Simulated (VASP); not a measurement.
# Si15SnC15 (a cell with a defect) in VASP: single point with PBE

Aim: the single point of Si15SnC15 (a cell with a defect) with PBE.

Everything below comes from runs of VASP 6.6.1. Logs are shortened: lines on timing, memory, paths and dates and some standing lists are left out, and cuts for length are marked.

## (1) The cell of the first run

The cell holds a defect, 31 atoms: a = 7.586 Å, b = 7.586 Å, c = 7.586 Å, α = 109.47°, β = 109.47°, γ = 109.47°.

## (2) Single point, PBE

INCAR reads:

```
PREC = Accurate ; ENCUT = 520
EDIFF = 1E-6 ; ISMEAR = -1
SIGMA = 0.01 ; LREAL = Auto
LASPH = True ; NELM = 120
ALGO = Normal ; ISIF = 2
LWAVE = False ; LCHARG = False
GGA = PE ; NBANDS = 88
GGA_COMPAT = False
```

KPOINTS reads:

```
Automatic mesh
0
Gamma
  1 1 1
  0.25 0.25 0.25
```

POSCAR reads:

```
Si15SnC15
1.0
   -4.3797050000      4.3797050000     -4.3797050000
    4.3797050000      4.3797050000      4.3797050000
    4.3797050000     -4.3797050000     -4.3797050000
Si Sn C
15 1 15
Direct
    0.0227598662      0.0225315404      0.7698881546
   -0.0162189006      0.2326043649      0.4836744712
    0.0021548255      0.4939248191      0.2524543320
   -0.0225026571      0.7519472202      0.0114359300
    0.2328452487     -0.0163979081      0.4836922806
    0.2470294232      0.5147629806     -0.0059533690
    0.2526077670      0.7557425671      0.7514702474
    0.4941351073      0.0019234172      0.2524535328
    0.5149756662      0.2468038372     -0.0059505149
    0.4984790071      0.4982489688      0.7421740734
    0.5089535711      0.7688779267      0.5112942538
    0.7521337624     -0.0227228775      0.0114463189
    0.7559783136      0.2523881175      0.7514797229
    0.7690998595      0.5087254735      0.5112958521
    0.7446858864      0.7444483133      0.2567317890
    0.2588311313      0.2585887634      0.2119456676
    0.0039632806      0.2564629353      0.7443811855
    0.0137524103      0.4983648442      0.5061433361
   -0.0171309483      0.7260449049      0.2511922607
    0.2566873796      0.0037330140      0.7443828979
    0.1478350711      0.1476309477      0.3836991304
    0.2608556969      0.5453862760      0.2541125487
    0.2372044464      0.7674949569     -0.0005468405
    0.4985993349      0.0135406380      0.5061548666
    0.5456285298      0.2606237178      0.2541173435
    0.4960942575      0.4958666166     -0.0063086441
    0.4989732185      0.7503837587      0.7509734103
    0.7262395527     -0.0173883857      0.2511879225
    0.7677156338      0.2369768055     -0.0005355384
    0.7506136829      0.4987466051      0.7509778627
    0.7593037659      0.7590738417      0.5189073237
```

Potentials or basis: VASP PAW PBE potentials, release 64 (Si, Sn_d, C).

On the command line:

```sh
$ cat potpaw_PBE.64/Si/POTCAR potpaw_PBE.64/Sn_d/POTCAR potpaw_PBE.64/C/POTCAR > POTCAR
$ mpirun -np 1 vasp_std > vasp.out
```

OUTCAR:

```text
PREC = Accurate
   ENCUT = 520
   EDIFF = 1E-6
   ISMEAR = -1
   LREAL = Auto
   LASPH = True
   NELM = 120
   ISIF = 2
   GGA = PE

 ion  position               nearest neighbor table
   1  0.023  0.023  0.770-  20 1.89  17 1.89  31 1.97  16 2.74   9 3.05   6 3.05   7 3.08  13 3.08
                             5 3.09   2 3.09
   2  0.984  0.233  0.484-  21 1.84  17 1.87  28 1.88  18 1.89  12 2.93  15 3.03   8 3.04  14 3.05
                             3 3.05  13 3.07   5 3.08   1 3.09  16 3.39
   3  0.002  0.494  0.252-  19 1.82  22 1.86  18 1.89  29 1.89   9 3.02   5 3.04  14 3.05   2 3.05
                            16 3.07   7 3.09   4 3.10  13 3.10   6 3.12  11 3.14  15 3.15
   4  0.977  0.752  0.011-  19 1.88  30 1.89  23 1.97  12 2.79   5 2.93  15 2.96  10 2.97   3 3.10
                            13 3.10  14 3.11   6 3.15  16 3.18
   5  0.233  0.984  0.484-  21 1.84  20 1.87  19 1.88  24 1.89   4 2.93  15 3.03   3 3.04  11 3.05
                             8 3.05   7 3.07   2 3.08   1 3.09  16 3.39
   6  0.247  0.515  0.994-  22 1.87  17 1.90  23 1.93  26 1.94  16 2.95   7 3.00   8 3.02  13 3.04
                             1 3.05  15 3.09  10 3.12   3 3.12   4 3.15
   7  0.253  0.756  0.751-  18 1.88  27 1.88  20 1.89  23 1.90  14 3.00   6 3.00   9 3.04   5 3.07
                            11 3.08   1 3.08   3 3.09   8 3.10  12 3.10  10 3.12
   8  0.494  0.002  0.252-  28 1.82  25 1.86  24 1.89  23 1.89   6 3.02   2 3.04  11 3.05   5 3.05
                            16 3.07  13 3.09  12 3.10   7 3.10   9 3.12  14 3.14  15 3.15
   9  0.515  0.247  0.994-  25 1.87  20 1.90  29 1.93  26 1.94  16 2.95  13 3.00   3 3.02   7 3.04
                             1 3.05  15 3.09  10 3.12   8 3.12  12 3.15
  10  0.498  0.498  0.742-  30 1.89  27 1.89  26 1.92   4 2.97  12 2.97  14 3.11  11 3.11  13 3.12
                             7 3.12   9 3.12   6 3.12  16 3.29
  11  0.509  0.769  0.511-  22 1.86  27 1.89  24 1.90  31 1.91  13 3.00  15 3.04   8 3.05   5 3.05
                             7 3.08  10 3.11  12 3.11   3 3.14  16 3.18
  12  0.752  0.977  0.011-  28 1.88  27 1.89  29 1.97   4 2.79   2 2.93  15 2.96  10 2.97   8 3.10
                             7 3.10  11 3.11   9 3.15  16 3.18
  13  0.756  0.252  0.751-  24 1.88  30 1.88  17 1.89  29 1.90  11 3.00   9 3.00   6 3.04   2 3.07
                            14 3.08   1 3.08   8 3.09   3 3.10   4 3.10  10 3.12
  14  0.769  0.509  0.511-  25 1.86  30 1.89  18 1.90  31 1.91   7 3.00  15 3.04   2 3.05   3 3.05
                            13 3.08  10 3.11   4 3.11   8 3.14  16 3.18
  15  0.745  0.744  0.257-  28 1.87  19 1.87  31 1.92  26 1.93   4 2.96  12 2.96   2 3.03   5 3.03
                            14 3.04  11 3.04   9 3.09   6 3.09   3 3.15   8 3.15
  16  0.259  0.259  0.212-  21 2.03  25 2.08  22 2.08   1 2.74   9 2.95   6 2.95   8 3.07   3 3.07
                             4 3.18  14 3.18  12 3.18  11 3.18  10 3.29   5 3.39   2 3.39
  17  0.004  0.256  0.744-   2 1.87  13 1.89   1 1.89   6 1.90
  18  0.014  0.498  0.506-   7 1.88   3 1.89   2 1.89  14 1.90
  19  0.983  0.726  0.251-   3 1.82  15 1.87   5 1.88   4 1.88
  20  0.257  0.004  0.744-   5 1.87   7 1.89   1 1.89   9 1.90
  21  0.148  0.148  0.384-   2 1.84   5 1.84  16 2.03
  22  0.261  0.545  0.254-  11 1.86   3 1.86   6 1.87  16 2.08
  23  0.237  0.767  0.999-   8 1.89   7 1.90   6 1.93   4 1.97
[... 198 lines left out ...]
     AMIX_MAG =   1.60;   BMIX_MAG =  1.00
  volume/ion in A,a.u.               =      10.84        73.15
  Fermi-wavevector in a.u.,A,eV,Ry     =   1.204976  2.277074 19.755198  1.451966
  Thomas-Fermi vector in A             =   2.340685
   LORBIT       =      0    0 simple, 1 ext, 2 COOP (PROOUT), +10 PAW based schemes
   GGA     = PE    functional components
   LHFCALC =     F    Hartree Fock is set to
   AEXX    =    0.0000 exact exchange contribution
   IVDW    =     0    specifies the selected vdW correction
   LEPSILON=     F    determine dielectric tensor
   LRPA    =     F    only Hartree local field effects (RPA)
 non-spin polarized calculation
  energy-cutoff  :      520.00
  volume of cell :      336.04
 maximum number of plane-waves:      9024
 NGX is ok and might be reduce to    56
   NGX = 29   NGY = 29   NGZ = 29

 number of electron     133.9999993 magnetization

 Free energy of the ion-electron system (eV)
  ---------------------------------------------------
  ext. energy  EPLUGINS =         0.00000000
  ---------------------------------------------------
  free energy    TOTEN  =      -219.65972061 eV

  energy without entropy =     -219.65972061  energy(sigma->0) =     -219.65972061

 E-fermi :   9.6309     XC(G=0): -11.3188

 val. band max:        9.3242004402   @ k =   0.2500   0.2500   0.2500
 cond. band min:      10.5782801676   @ k =   0.2500   0.2500   0.2500
 fundamental gap:      1.2540797274
 Fermi energy:         9.6308579769

 k-point     1 :       0.2500    0.2500    0.2500
  band No.  band energies     occupation
      1     -12.3519      2.00000
      2     -12.3421      2.00000
      3     -12.2516      2.00000
      4     -12.1887      2.00000
      5     -12.1656      2.00000
      6      -6.1323      2.00000
[... 71 lines left out ...]
     78      12.3133      0.00000
     79      12.3716      0.00000
 [bands above 79 left out]

------------------------ aborting loop because EDIFF is reached ----------------------------------------

  FORCE on cell =-STRESS in cart. coord.  units (eV):
  Direction    XX          YY          ZZ          XY          YZ          ZX
  --------------------------------------------------------------------------------------
  -------------------------------------------------------------------------------------
  Total        3.5957820     27.5791323      3.5850137     -0.6867117      0.6850402      4.0654797
  in kB       17.1438898    131.4911768     17.0925490     -3.2740887      3.2661196     19.3833040
  external PRESSURE =      55.2425385 kB  Pullay stress =       0.0000000 kB

 VOLUME and BASIS-vectors are now :
 -----------------------------------------------------------------------------
  energy-cutoff  :      520.00
  volume of cell :      336.04
      direct lattice vectors                 reciprocal lattice vectors
    -4.379705000  4.379705000 -4.379705000     0.000000000  0.114162940 -0.114162940
     4.379705000  4.379705000  4.379705000     0.114162940  0.114162940  0.000000000
     4.379705000 -4.379705000 -4.379705000     0.114162940  0.000000000 -0.114162940

 POSITION                                       TOTAL-FORCE (eV/Angst)
 -----------------------------------------------------------------------------------
      3.37088     -3.17352     -3.37288        -0.028423      0.330846      0.029451
     -1.17158      3.20906     -5.40828         0.313559      0.044223      0.183076
      3.25948      1.06701      1.04813        -0.000662      0.067528      0.103015
     -0.93776      7.52437     -1.03793        -0.125546     -0.268061      0.614692
      5.40652      3.20925      1.16966        -0.184014      0.042280     -0.314883
      5.52623     -1.01721     -3.18104         0.089908     -0.040321      0.090824
[... 23 lines left out ...]
      2.18596      2.18277     -4.39217        -0.323307     -0.326984      0.203987
      2.27165      4.37738     -2.27367         0.071583     -0.009882     -0.070381
 -----------------------------------------------------------------------------------
    total drift:                                0.022185     -0.009115     -0.022047

  FREE ENERGIE OF THE ION-ELECTRON SYSTEM (eV)
  ---------------------------------------------------
  free  energy   TOTEN  =      -219.6597206051 eV

  energy  without entropy=     -219.6597206051  energy(sigma->0) =     -219.65972061
```

OSZICAR:

```text
N       E                     dE             d eps       ncg     rms          rms(c)
DAV:   1     0.751900333803E+03    0.75190E+03   -0.59089E+04   176   0.150E+03
DAV:   2    -0.115008901563E+03   -0.86691E+03   -0.79488E+03   184   0.310E+02
DAV:   3    -0.241450091292E+03   -0.12644E+03   -0.12106E+03   200   0.124E+02
DAV:   4    -0.248928560744E+03   -0.74785E+01   -0.73621E+01   216   0.315E+01
DAV:   5    -0.249261535140E+03   -0.33297E+00   -0.33206E+00   232   0.648E+00    0.342E+01
DAV:   6    -0.220110368223E+03    0.29151E+02   -0.99456E+01   232   0.280E+01    0.152E+01
DAV:   7    -0.219803807120E+03    0.30656E+00   -0.10752E+01   232   0.926E+00    0.711E+00
DAV:   8    -0.219667490075E+03    0.13632E+00   -0.66648E-01   216   0.277E+00    0.288E+00
DAV:   9    -0.219659091713E+03    0.83984E-02   -0.10585E-01   192   0.118E+00    0.431E-01
DAV:  10    -0.219658562355E+03    0.52936E-03   -0.15699E-02   240   0.447E-01    0.248E-01
DAV:  11    -0.219659498786E+03   -0.93643E-03   -0.37130E-03   192   0.196E-01    0.141E-01
DAV:  12    -0.219659681814E+03   -0.18303E-03   -0.34455E-04   192   0.730E-02    0.538E-02
DAV:  13    -0.219659720163E+03   -0.38349E-04   -0.19419E-04   232   0.447E-02    0.152E-02
DAV:  14    -0.219659718625E+03    0.15386E-05   -0.18197E-05   224   0.165E-02    0.708E-03
DAV:  15    -0.219659720244E+03   -0.16197E-05   -0.52399E-06   192   0.743E-03    0.302E-03
DAV:  16    -0.219659720605E+03   -0.36076E-06   -0.42831E-07   112   0.248E-03
   1 F= -.21965972E+03 E0= -.21965972E+03  d E =-.305135E-13
```

Wall time 75 s (1 thread of Intel Xeon 8481C, shared host); peak memory 0.41 GiB.

What came out:

- Free energy: -219.6597 eV
- Pressure: 5.5 GPa
- Largest force: 3.969 eV/Å
- Band gap on the k mesh: 1.25 eV

Forces on the atoms (eV/Å):
```
Si  -0.028  0.331  0.029
Si   0.314  0.044  0.183
Si  -0.001  0.068  0.103
Si  -0.126 -0.268  0.615
Si  -0.184  0.042 -0.315
Si   0.090 -0.040  0.091
Si   0.000 -0.117  0.140
Si  -0.103  0.068  0.000
Si  -0.093 -0.039 -0.090
Si   0.078 -0.111 -0.078
Si  -0.158 -0.068  0.014
Si  -0.617 -0.267  0.125
Si  -0.139 -0.118  0.000
Si  -0.013 -0.068  0.158
Si   0.041  0.128 -0.041
Sn  -0.889 -0.275  0.891
C    0.037  0.046  0.124
C    0.166 -0.033  0.263
C    0.011  0.255  0.149
C   -0.124  0.047 -0.038
C    2.686  1.143 -2.689
C   -0.069 -0.095 -0.049
C    0.081 -0.050  0.148
C   -0.267 -0.033 -0.168
C    0.050 -0.096  0.070
C    0.002 -0.030 -0.002
C   -0.194 -0.332  0.325
C   -0.152  0.255 -0.011
C   -0.146 -0.049 -0.080
C   -0.323 -0.327  0.204
C    0.072 -0.010 -0.070
```

Stress tensor (GPa, compression positive):
```
 1.71 -0.33  1.94
-0.33 13.15  0.33
 1.94  0.33  1.71
```

Levels at points of the mesh, in eV from the valence-band top:
```
           k point  band 63  band 64  band 65  band 66  band 67  band 68  band 69  band 70  band 71  band 72
(0.25, 0.25, 0.25)    -1.86    -1.69    -1.60    -1.29     0.00     1.25     1.36     1.73     2.22     2.30
```

Caveat: the k points lie up to 1.01 Å⁻¹ apart, too coarse for converged energies, forces and pressures; spin-orbit coupling is left out, which moves the levels of the heavy elements.
